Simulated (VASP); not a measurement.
# Al2O3 (R3m) in VASP: notebook

Al2O3 is run at these levels: LDA; tasks: single point.

Everything below comes from runs of VASP 6.6.1. Logs are shortened: lines on timing, memory, paths and dates and some standing lists are left out, and cuts for length are marked.

### 1 The cell of the first run

Symmetry: R3m, No. 160, trigonal system. The conventional cell has a = 2.898 Å, b = 2.898 Å, c = 16.703 Å, α = 90.00°, β = 90.00°, γ = 120.00°. Within 2.5 Å of Al (site symmetry 3m) lie 6 O at 1.89 to 1.92 Å. Al (site symmetry 3m) has 5 O at 1.67 to 1.89 Å within 2.2 Å. Within 2.2 Å of O (site symmetry 3m) lie 3 Al at 1.67 Å. O (site symmetry 3m) has 4 Al at 1.86 to 1.92 Å and 6 O at 2.47 to 2.52 Å within 2.6 Å. Within 2.6 Å of O (site symmetry 3m) lie 4 Al at 1.89 Å and 6 O at 2.47 to 2.51 Å.

### 2 Single point, LDA

The input, INCAR:

```
SYSTEM = Al2O3
  PREC = Accurate
  ENCUT = 600
  EDIFF = 1E-6
  ISMEAR = 0
  SIGMA = 0.01
  LREAL = .FALSE.
  LASPH = .TRUE.
  NELM = 120
  ALGO = Normal
  ISIF = 2
  LWAVE = .FALSE.
  LCHARG = .TRUE.
  GGA = CA
  LELF = .TRUE.
  LVHAR = .TRUE.
  NBANDS = 20
  GGA_COMPAT = .FALSE.
```

The input, KPOINTS:

```
Automatic mesh
0
G
  7 7 7
  0 0 0
```

The input, POSCAR:

```
Al2O3
1.0
    1.4490450880      0.8366062067      5.5676972891
   -1.4490450880      0.8366062067      5.5676972891
    0.0000000000     -1.6732124133      5.5676972891
Al O
2 3
Direct
    0.8070600000      0.8070600000      0.8070600000
    0.3067400000      0.3067400000      0.3067400000
    0.9718300000      0.9718300000      0.9718300000
    0.4178800000      0.4178800000      0.4178800000
    0.1934900000      0.1934900000      0.1934900000
```

Potentials or basis: VASP PAW LDA potentials, release 64 (Al, O).

The run is started by

```bash
> cat potpaw_LDA.64/Al/POTCAR potpaw_LDA.64/O/POTCAR > POTCAR
> mpirun -np 1 vasp_std > vasp.out
```

OUTCAR:

```text
SYSTEM = Al2O3
   PREC = Accurate
   ENCUT = 600
   EDIFF = 1E-6
   ISMEAR = 0
   LREAL = .FALSE.
   LASPH = .TRUE.
   NELM = 120
   ISIF = 2
   GGA = CA

 ion  position               nearest neighbor table
   1  0.807  0.807  0.807-   5 1.89   5 1.89   5 1.89   4 1.92   4 1.92   4 1.92   2 3.24   2 3.24
                             2 3.24   2 3.25   2 3.25   2 3.25
   2  0.307  0.307  0.307-   3 1.67   3 1.67   3 1.67   4 1.86   5 1.89   1 3.24   1 3.24   1 3.24
                             1 3.25   1 3.25   1 3.25
   3  0.972  0.972  0.972-   2 1.67   2 1.67   2 1.67
   4  0.418  0.418  0.418-   2 1.86   1 1.92   1 1.92   1 1.92
   5  0.193  0.193  0.193-   2 1.89   1 1.89   1 1.89   1 1.89

  LATTYP: Found a trigonal (rhomboedric) cell.
 ALAT       =     5.8136816833
 COS(alpha) =     0.8757514596

  Lattice vectors:

 A1 = (   1.4490450880,   0.8366062067,   5.5676972891)
 A2 = (  -1.4490450880,   0.8366062067,   5.5676972891)
 A3 = (   0.0000000000,  -1.6732124133,   5.5676972891)

Analysis of symmetry for initial positions (statically):
=====================================================================
 Subroutine PRICEL returns:
 Original cell was already a primitive cell.

 Routine SETGRP: Setting up the symmetry group for a
 trigonal (rhombohedral) supercell.

 Subroutine GETGRP returns: Found  6 space group operations
 (whereof  6 operations were pure point group operations)
 out of a pool of 12 trial point group operations.

The static configuration has the point symmetry C_3v.

Analysis of symmetry for dynamics (positions and initial velocities):
=====================================================================
 Subroutine PRICEL returns:
 Original cell was already a primitive cell.

 Routine SETGRP: Setting up the symmetry group for a
 trigonal (rhombohedral) supercell.

 Subroutine GETGRP returns: Found  6 space group operations
 (whereof  6 operations were pure point group operations)
 out of a pool of 12 trial point group operations.

The dynamic configuration has the point symmetry C_3v.

 Subroutine INISYM returns: Found  6 space group operations
 (whereof  6 operations are pure point group operations),
 and found     1 'primitive' translations

----------------------------------------------------------------------------------------

                                     Primitive cell

  volume of cell :      40.4977

  direct lattice vectors                    reciprocal lattice vectors
     1.449045088  0.836606207  5.567697289     0.345054826  0.199217583  0.059869155
    -1.449045088  0.836606207  5.567697289    -0.345054826  0.199217583  0.059869155
     0.000000000 -1.673212413  5.567697289     0.000000000 -0.398435167  0.059869155

  length of vectors
     5.813681683  5.813681683  5.813681526     0.402907922  0.402907922  0.402908051

  position of ions in fractional coordinates (direct lattice)
     0.807060000  0.807060000  0.807060000
     0.306740000  0.306740000  0.306740000
     0.971830000  0.971830000  0.971830000
     0.417880000  0.417880000  0.417880000
     0.193490000  0.193490000  0.193490000

  ion indices of the primitive-cell ions
   primitive index   ion index
                 1           1
                 2           2
                 3           3
                 4           4
                 5           5

----------------------------------------------------------------------------------------

 KPOINTS: Automatic mesh

Automatic generation of k-mesh.
 Grid dimensions read from file:
 generate k-points for:    7    7    7

 Generating k-lattice:

  Cartesian coordinates                     Fractional coordinates (reciprocal lattice)
     0.049293547  0.028459655  0.008552736     0.142857143 -0.000000000  0.000000000
    -0.049293547  0.028459655  0.008552736    -0.000000000  0.142857143  0.000000000
     0.000000000 -0.056919310  0.008552736     0.000000000  0.000000000  0.142857143

  Length of vectors
     0.057558275  0.057558275  0.057558293

  Shift w.r.t. Gamma in fractional coordinates (k-lattice)
     0.000000000  0.000000000  0.000000000

 Subroutine IBZKPT returns following result:
 ===========================================

 Found     44 irreducible k-points:

 Following reciprocal coordinates:
            Coordinates               Weight
  0.000000  0.000000  0.000000      1.000000
  0.142857  0.000000  0.000000      6.000000
  0.285714  0.000000  0.000000      6.000000
  0.428571  0.000000  0.000000      6.000000
  0.142857  0.142857 -0.000000      6.000000
  0.285714  0.142857  0.000000     12.000000
[... 16 lines left out ...]
  0.285714  0.285714  0.142857      6.000000
  0.428571  0.285714  0.142857     12.000000
 [... further k-points ...]
   k-points           NKPTS =     44   k-points in BZ     NKDIM =     44   number of bands    NBANDS=     20
   number of dos      NEDOS =    301   number of ions     NIONS =      5
   total plane-waves  NPLWV = 110592
   dimension x,y,z NGX =    48 NGY =   48 NGZ =   48
   dimension x,y,z NGXF=    96 NGYF=   96 NGZF=   96
   ions per type =               2   3
   NGX,Y,Z   is equivalent  to a cutoff of  13.73, 13.73, 13.73 a.u.
   NGXF,Y,Z  is equivalent  to a cutoff of  27.45, 27.45, 27.45 a.u.
 SYSTEM =  Al2O3
   PREC   = accura    normal or accurate (medium, high low for compatibility)
   ISTART =      0    job   : 0-new  1-cont  2-samecut
   ICHARG =      2    charge: 1-file 2-atom 10-const
   ISPIN  =      1    spin polarized calculation?
   LNONCOLLINEAR =      F non collinear calculations
   LSORBIT =      F    spin-orbit coupling
   LASPH  =      T    aspherical Exc in radial PAW
   ENCUT  =  600.0 eV  44.10 Ry    6.64 a.u.  11.61 11.61 11.61*2*pi/ulx,y,z
   NELM   =    120;   NELMIN=  2; NELMDL= -5     # of ELM steps
   EDIFF  = 0.1E-05   stopping-criterion for ELM
   LREAL  =      F    real-space projection
   EDIFFG = 0.1E-04   stopping-criterion for IOM
   NSW    =      0    number of steps for IOM
   IBRION =     -1    ionic relax: 0-MD 1-quasi-New 2-CG
   NFREE  =      0    steps in history (QN), initial steepest desc. (CG)
   ISIF   =      2    stress and relaxation
   ISYM   =      2    0-nonsym 1-usesym 2-fastsym
   POTIM  = 0.5000    time-step for ionic-motion
   TEBEG  =    0.0;   TEEND  =   0.0 temperature during run
   PSTRESS=    0.0 pullay stress
   NELECT =      24.0000    total number of electrons
   NUPDOWN=      -1.0000    fix difference up-down
   EMIN   =  10.00;   EMAX   =-10.00  energy-range for DOS
   EFERMI =   0.00;   METHOD = LEGACY
   ISMEAR =     0;   SIGMA  =   0.01  broadening in eV -4-tet -1-fermi 0-gaus
   EFERMI_NEDOS =   21; number of points for ismear=-14 and -15
   IALGO  =     38    algorithm
   IMIX   =      4    mixing-type and parameters
     AMIX     =   0.40;   BMIX     =  1.00
     AMIX_MAG =   1.60;   BMIX_MAG =  1.00
  volume/ion in A,a.u.               =       8.10        54.66
  Fermi-wavevector in a.u.,A,eV,Ry     =   1.375103  2.598568 25.727377  1.890909
  Thomas-Fermi vector in A             =   2.500469
   LORBIT       =      0    0 simple, 1 ext, 2 COOP (PROOUT), +10 PAW based schemes
   GGA     = CA    functional components
   LHFCALC =     F    Hartree Fock is set to
   AEXX    =    0.0000 exact exchange contribution
   IVDW    =     0    specifies the selected vdW correction
   LEPSILON=     F    determine dielectric tensor
   LRPA    =     F    only Hartree local field effects (RPA)
 non-spin polarized calculation
 Gauss-broadening in eV      SIGMA  =   0.01
  energy-cutoff  :      600.00
  volume of cell :       40.50
 maximum number of plane-waves:      1365
   NGX = 23   NGY = 23   NGZ = 23

 number of electron      24.0000000 magnetization

 Free energy of the ion-electron system (eV)
  ---------------------------------------------------
  ext. energy  EPLUGINS =         0.00000000
  ---------------------------------------------------
  free energy    TOTEN  =       -40.66747298 eV

  energy without entropy =      -40.66747298  energy(sigma->0) =      -40.66747298

 E-fermi :   7.3991     XC(G=0): -12.3552

 val. band max:        7.3075934382   @ k =   0.0000   0.0000   0.0000
 cond. band min:      12.4863834572   @ k =   0.0000   0.0000   0.0000
 fundamental gap:      5.1787900190
 Fermi energy:         7.3991307945

 k-point     1 :       0.0000    0.0000    0.0000
  band No.  band energies     occupation
      1     -13.1445      2.00000
      2     -11.1013      2.00000
      3      -9.8396      2.00000
      4       1.8146      2.00000
      5       2.3556      2.00000
      6       3.0929      2.00000
[... 12 lines left out ...]
     19      21.9332      0.00000
     20      21.9332      0.00000

 k-point     2 :       0.1429    0.0000    0.0000
  band No.  band energies     occupation
      1     -12.8882      2.00000
      2     -10.9663      2.00000
      3      -9.7243      2.00000
      4       1.2775      2.00000
      5       2.1012      2.00000
      6       2.9625      2.00000
[... 12 lines left out ...]
     19      21.7495      0.00000
     20      22.5751      0.00000

 k-point     3 :       0.2857    0.0000    0.0000
  band No.  band energies     occupation
      1     -12.2175      2.00000
      2     -10.6250      2.00000
      3      -9.5307      2.00000
      4       0.1780      2.00000
      5       1.3689      2.00000
      6       2.5803      2.00000
[... 12 lines left out ...]
     19      22.0811      0.00000
     20      22.7082      0.00000

 k-point     4 :       0.4286    0.0000    0.0000
  band No.  band energies     occupation
      1     -11.5163      2.00000
      2     -10.2608      2.00000
      3      -9.5601      2.00000
      4      -0.7010      2.00000
      5       0.8998      2.00000
      6       1.6304      2.00000
[... 429 lines left out ...]
 k-point    23 :       0.2857    0.2857    0.1429
  band No.  band energies     occupation
      1     -12.7690      2.00000
      2     -11.3375      2.00000
      3      -9.4329      2.00000
      4       0.9881      2.00000
      5       2.1857      2.00000
      6       2.9310      2.00000
[... 12 lines left out ...]
     19      21.9036      0.00000
     20      22.4684      0.00000

 k-point    24 :       0.4286    0.2857    0.1429
  band No.  band energies     occupation
      1     -12.2916      2.00000
      2     -11.0773      2.00000
      3      -9.3333      2.00000
      4       0.8132      2.00000
      5       1.5224      2.00000
      6       2.3945      2.00000
[... 12 lines left out ...]
     19      21.9913      0.00000
     20      22.3176      0.00000

 [... further k-points ...]

------------------------ aborting loop because EDIFF is reached ----------------------------------------

  FORCE on cell =-STRESS in cart. coord.  units (eV):
  Direction    XX          YY          ZZ          XY          YZ          ZX
  --------------------------------------------------------------------------------------
  -------------------------------------------------------------------------------------
  Total        7.2420306      7.2420243      5.4598177      0.0000000      0.0000000      0.0000000
  in kB      286.5108620    286.5106121    216.0025482      0.0000000      0.0000000      0.0000000
  external PRESSURE =     263.0080074 kB  Pullay stress =       0.0000000 kB

 VOLUME and BASIS-vectors are now :
 -----------------------------------------------------------------------------
  energy-cutoff  :      600.00
  volume of cell :       40.50
      direct lattice vectors                 reciprocal lattice vectors
     1.449045088  0.836606207  5.567697289     0.345054826  0.199217583  0.059869155
    -1.449045088  0.836606207  5.567697289    -0.345054826  0.199217583  0.059869155
     0.000000000 -1.673212413  5.567697289     0.000000000 -0.398435167  0.059869155

 POSITION                                       TOTAL-FORCE (eV/Angst)
 -----------------------------------------------------------------------------------
      0.00000      0.00000     13.48040         0.000000     -0.000000     -0.057674
      0.00000      0.00000      5.12351         0.000000     -0.000000     -0.039432
      0.00000      0.00000     16.23257         0.000000     -0.000000     -0.023733
      0.00000      0.00000      6.97989         0.000000     -0.000000     -0.199868
      0.00000      0.00000      3.23188         0.000000      0.000000      0.320706
 -----------------------------------------------------------------------------------
    total drift:                               -0.000000     -0.000054     -0.000139

  FREE ENERGIE OF THE ION-ELECTRON SYSTEM (eV)
  ---------------------------------------------------
  free  energy   TOTEN  =       -40.6674729823 eV

  energy  without entropy=      -40.6674729823  energy(sigma->0) =      -40.66747298
```

It took 4.1 min on 1 thread of Intel Xeon 8259CL, shared host; peak memory 0.25 GiB.

Results:

* Free energy: -40.6675 eV
* Pressure: 26.3 GPa
* Largest force: 0.321 eV/Å
* Band gap on the k mesh: 5.18 eV

Forces on the atoms (eV/Å):
```
Al   0.000  0.000 -0.058
Al   0.000  0.000 -0.039
O    0.000  0.000 -0.024
O    0.000  0.000 -0.200
O    0.000  0.000  0.321
```

Stress tensor (GPa, compression positive):
```
28.65  0.00  0.00
 0.00 28.65  0.00
 0.00  0.00 21.60
```

Caveat: the cell stands under pressure; an odd mesh through Γ misses points on the zone boundary, where band edges can lie.

### 3 Single point, LDA

This run uses another cell than the first one, of 8.32 Å³/atom.

The input, INCAR:

```
SYSTEM = Al2O3
PREC     = Accurate       ! precision mode
ENCUT    = 600            ! plane-wave cutoff, eV
EDIFF    = 1E-6           ! SCF threshold, eV
ISMEAR   = 0              ! smearing method
SIGMA    = 0.01           ! smearing width, eV
LREAL    = .FALSE.        ! projectors in reciprocal space
LASPH    = .TRUE.         ! aspherical terms in the spheres
NELM     = 120            ! most SCF steps
ALGO     = Normal         ! electronic algorithm
ISIF     = 2              ! what is computed and relaxed
LWAVE    = .FALSE.        ! write WAVECAR
LCHARG   = .FALSE.        ! write CHGCAR
NBANDS   = 20             ! bands
GGA_COMPAT= .FALSE.
```

KPOINTS is that of step 2.

POSCAR, as its differences from that of step 2:

```diff
@@ -2,5 +2,5 @@
 1.0
-    1.4490450880      0.8366062067      5.5676972891
-   -1.4490450880      0.8366062067      5.5676972891
-    0.0000000000     -1.6732124133      5.5676972891
+    1.4623398222      0.8442819217      5.6187799341
+   -1.4623398222      0.8442819217      5.6187799341
+    0.0000000000     -1.6885638434      5.6187799341
 Al O
```

Potentials or basis: VASP PAW LDA potentials, release 64 (Al, O).

The run is started by

```bash
> cat potpaw_LDA.64/Al/POTCAR potpaw_LDA.64/O/POTCAR > POTCAR
> mpirun -np 1 vasp_std > vasp.out
```

It took 4 min on 1 thread of Intel Xeon 8259CL, shared host; peak memory 0.25 GiB.

The run converged. Its results:

- Free energy: -40.8246 eV
- Pressure: 17.4 GPa
- Largest force: 0.232 eV/Å
- Band gap on the k mesh: 4.93 eV

Forces on the atoms (eV/Å):
```
Al   0.000  0.000 -0.047
Al   0.000  0.000 -0.027
O    0.000  0.000 -0.017
O    0.000  0.000 -0.140
O    0.000  0.000  0.232
```

Stress tensor (GPa, compression positive):
```
19.18  0.00  0.00
 0.00 19.18  0.00
 0.00  0.00 13.80
```

Levels at points of the mesh, in eV from the valence-band top:
```
           k point  band 8  band 9  band 10  band 11  band 12  band 13  band 14  band 15  band 16  band 17
(0.00, 0.00, 0.00)   -2.18   -2.18    -1.15    -1.15     0.00     4.93     7.94     8.35    12.83    12.83
```

Caveat: the cell stands under pressure; an odd mesh through Γ misses points on the zone boundary, where band edges can lie.

### 4 Single point, LDA

This run uses another cell than the first one, of 8.55 Å³/atom.

The input, INCAR:

```
ALGO = Normal ; EDIFF = 1E-6
ENCUT = 600 ; GGA_COMPAT = F
ISIF = 2 ; ISMEAR = 0
LASPH = T ; LCHARG = F
LREAL = F ; LWAVE = F
NBANDS = 20 ; NELM = 120
PREC = Accurate ; SIGMA = 0.01
```

The input, KPOINTS:

```
k-points
0
Gamma
  7 7 7
```

POSCAR, as its differences from that of step 3:

```diff
@@ -2,5 +2,5 @@
 1.0
-    1.4623398222      0.8442819217      5.6187799341
-   -1.4623398222      0.8442819217      5.6187799341
-    0.0000000000     -1.6885638434      5.6187799341
+    1.4753971187      0.8518205520      5.6689502668
+   -1.4753971187      0.8518205520      5.6689502668
+    0.0000000000     -1.7036411041      5.6689502668
 Al O
```

The run is started by

```bash
> cat potpaw_LDA.64/Al/POTCAR potpaw_LDA.64/O/POTCAR > POTCAR
> mpirun -np 1 vasp_std > vasp.out
```

Run time: 3.9 min. Hardware: 1 thread of Intel Xeon 8259CL, shared host; peak memory 0.25 GiB.

The run converged. Its results:

```
Free energy            : -40.9229 eV
Pressure               : 9.6 GPa
Largest force          : 0.150 eV/Å
Band gap on the k mesh : 4.68 eV
```

Forces in eV/Å, atoms in the order of the input:
```
Al   0.000  0.000 -0.037
Al   0.000  0.000 -0.017
O    0.000  0.000 -0.012
O    0.000  0.000 -0.084
O    0.000  0.000  0.150
```

Stress tensor (GPa, compression positive):
```
10.86  0.00  0.00
 0.00 10.86  0.00
 0.00  0.00  6.97
```

Levels at points of the mesh, in eV from the valence-band top:
```
           k point  band 10  band 11  band 12  band 13  band 14  band 15
(0.00, 0.00, 0.00)    -1.11    -1.11     0.00     4.68     7.80     8.12
```

Caveat: the cell stands under pressure; an odd mesh through Γ misses points on the zone boundary, where band edges can lie.

### 5 Overview

| cell | gap on the mesh (eV) | pressure (GPa) | largest force (eV/Å) |
| --- | --- | --- | --- |
| a = 5.814 Å, angles 28.9°, 5 atoms | 5.18 | 26.3 | 0.32 |
| a = 5.867 Å, angles 28.9°, 5 atoms | 4.93 | 17.4 | 0.23 |
| a = 5.919 Å, angles 28.9°, 5 atoms | 4.68 | 9.6 | 0.15 |

Alike in all rows: task single point; level LDA; potentials or basis VASP PAW LDA potentials, release 64 (Al, O); no spin polarisation; k mesh 7 × 7 × 7; cutoff (eV) 600; smearing gaussian 0.01 eV.

Caveats: the cell stands under pressure; an odd mesh through Γ misses points on the zone boundary, where band edges can lie.

Absolute energies hang on the potentials; compare differences alone.
